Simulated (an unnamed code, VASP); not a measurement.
**One calculation of In3PS3, two programs**

```
In P S
1.0
     6.10999    0.42249   -0.90297
     0.44147    5.77898   -0.67160
     1.73853   -0.43571    5.92700
In P S
3 1 3
Cartesian
  4.9069 3.4210 0.9818
  3.9495 2.2660 6.3415
  0.4406 2.2601 4.0890
  6.1885 4.3546 -1.0291
  4.0093 0.3288 2.3943
  4.9546 0.7386 4.2266
  1.9494 0.7477 2.2991
```

Change from the starting cell: the structure that the rattled cell fell into.

Alike in both runs: functional PBE; k mesh 4 × 4 × 4; occupations gaussian, width 0.1 eV; no spin polarisation.

The unnamed code relaxed the structure, and its values are those at the end. VASP's run is a single point on that final structure, the one shown.

|  | VASP | unnamed code |
| --- | --- | --- |
| version | VASP 6.6.1 | unnamed code |
| potentials or method | VASP PAW PBE potentials, release 64 (In_d, P, S) | scalar-relativistic, plane waves, PAW |
| plane-wave cutoff (eV) | 520 | 420 |
| valence electrons in the cell | 62 | 62 |

|  | VASP | unnamed code | unnamed code less VASP |
| --- | --- | --- | --- |
| gap on the k mesh at the Fermi level (eV) | 0.92 | 0.90 | -0.016 |
| least direct gap on the mesh (eV) | 1.07 | 1.05 | -0.014 |
| pressure (GPa) | -0.1 | 0.0 | +0.13 |
| rms of the force components (eV/Å) | 0.036 | 0.009 | -0.0278 |

The functional is the same, so the differences come from potentials, cutoffs and numerics.

How long it took:

- unnamed code: 11 min of wall time on 1 thread of an Intel Xeon at 2.7 GHz, started by `dft run input.yaml --threads 1 --pin off --max-ram 2560MiB --backend cpu --events-out ev --progress --plain --runs-dir out`.

Each time is that of a single run on a host shared with other jobs, which can slow it. The unnamed code's time covers its whole relaxation, of 29 steps. The unnamed code was a development build. These times show the scale of the cost.
